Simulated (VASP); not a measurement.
Input of a VASP 6.6.1 run:

Contents of INCAR:

```
PREC     = Accurate       # precision mode
ENCUT    = 520            # plane-wave cutoff, eV
EDIFF    = 1E-6           # SCF threshold, eV
ISMEAR   = 0              # smearing method
SIGMA    = 0.15           # smearing width, eV
LREAL    = F              # projectors in reciprocal space
LASPH    = T              # aspherical terms in the spheres
NELM     = 120            # most SCF steps
ALGO     = Normal         # electronic algorithm
ISIF     = 2              # what is computed and relaxed
LWAVE    = F              # write WAVECAR
LCHARG   = F              # write CHGCAR
GGA      = PE             # functional
NBANDS   = 28             # bands
GGA_COMPAT= F
```

Contents of KPOINTS:

```
regular mesh
0
Gamma
  6 6 6
```

Contents of POSCAR:

```
Si8N
1.0
    4.7218258405      2.7261474201      1.8874557466
   -4.7218258405      2.7261474201      1.8874557466
    0.0000000000     -5.4522948402      1.8874557466
Si N
8 1
Direct
    0.0662684252      0.7497826968      0.5391248719
    1.0320801186      0.3048822980      0.4762184308
    0.6544566187      0.7058900735      0.7334130182
    0.2686315255      0.5236943435      0.9986421201
    0.5419160102      1.0295311469      0.3237467661
    0.7026217309      0.5408200986      0.0584379969
    0.2374233892      0.2064581547      0.1745012044
    0.5453210094      0.0631260578      0.7396246051
    0.0025175994     -0.1025054365     -1.1905712199
```

Potentials or basis: VASP PAW PBE potentials, release 64 (Si, N).

Command:

```sh
$ cat potpaw_PBE.64/Si/POTCAR potpaw_PBE.64/N/POTCAR > POTCAR
$ mpirun -np 1 vasp_std > vasp.out
```

Question: Predict the largest force.

Answer: 0.019 eV/Å.

Question: What does it give for the pressure?

Answer: 4.1 GPa.

Question: Predict the band gap on the k mesh.

Answer: Zero (an odd number of electrons rules out a gap without spin polarisation).

Forces in eV/Å, atoms in the order of the input:
```
Si   0.002  0.016  0.009
Si  -0.002  0.001  0.001
Si  -0.011 -0.009  0.003
Si   0.009  0.001 -0.005
Si  -0.001 -0.012  0.001
Si  -0.005 -0.003 -0.006
Si  -0.001  0.006 -0.001
Si   0.002 -0.004 -0.009
N    0.007  0.004  0.006
```

Caveat: an odd number of electrons without spin polarisation forces a metal; a magnetic or distorted state may lie lower.

Timing: the PBE single point behind this (9 atoms in its input) took 14 min on one MPI rank of virtual AMD Turin. The host was shared with other jobs.
